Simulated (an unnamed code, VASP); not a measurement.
## Two plane-wave programs on CsI

```
Cs I
1.0
     0.00973    3.89321    3.89321
     3.89321    0.00973    3.89321
     3.90294    3.90294    0.00000
Cs I
1 1
Direct
  0.00000 0.00000 0.00000
  0.50000 0.50000 0.50000
```

Change from the starting cell: shear_xy strain +0.5%.

Alike in both runs: task single point; functional HSE06; k mesh 4 × 4 × 4; no spin polarisation.

|  | VASP | unnamed code |
| --- | --- | --- |
| version | VASP 6.6.1 | unnamed code |
| potentials or method | VASP PAW PBE potentials, release 64 (Cs_sv, I) | plane waves, PAW |
| plane-wave cutoff (eV) | 400 | 420 |
| occupations | gaussian, width 0.01 eV | fixed |
| valence electrons in the cell | 16 | 26 |

VASP gave:

| Item | Value |
| --- | --- |
| gap on the k mesh at the Fermi level (eV) | 4.87 |
| pressure (GPa) | 0.1 |

**Question.** What did the unnamed code give for the same quantities?

**Answer.** gap on the k mesh at the Fermi level (eV): 4.88; pressure (GPa): 0.1.

VASP's potentials hold 16 valence electrons a cell and the unnamed code's 26, so a difference there can come from the potentials and not from the codes. The unnamed code's warnings: stress exchange threshold loose, stress scf threshold loose.

Neither program's run includes spin-orbit coupling.

Cost of the runs:

|  | VASP | unnamed code |
| --- | --- | --- |
| wall time | not given | 32 s |
| run on | 1 core | 4 threads |
| processor | Intel Xeon 8259CL | Arm Neoverse V2 |
| launch command | `mpirun -np 1 vasp_std > vasp.out` | `dft run input.yaml --threads 4 --pin off --max-ram 4608MiB --backend cpu --events-out ev --progress --plain --runs-dir out` |

Each time is that of a single run on a host shared with other jobs, which can slow it. A run may also have computed things that aren't shown. The unnamed code was a development build. These times show the scale of the cost.
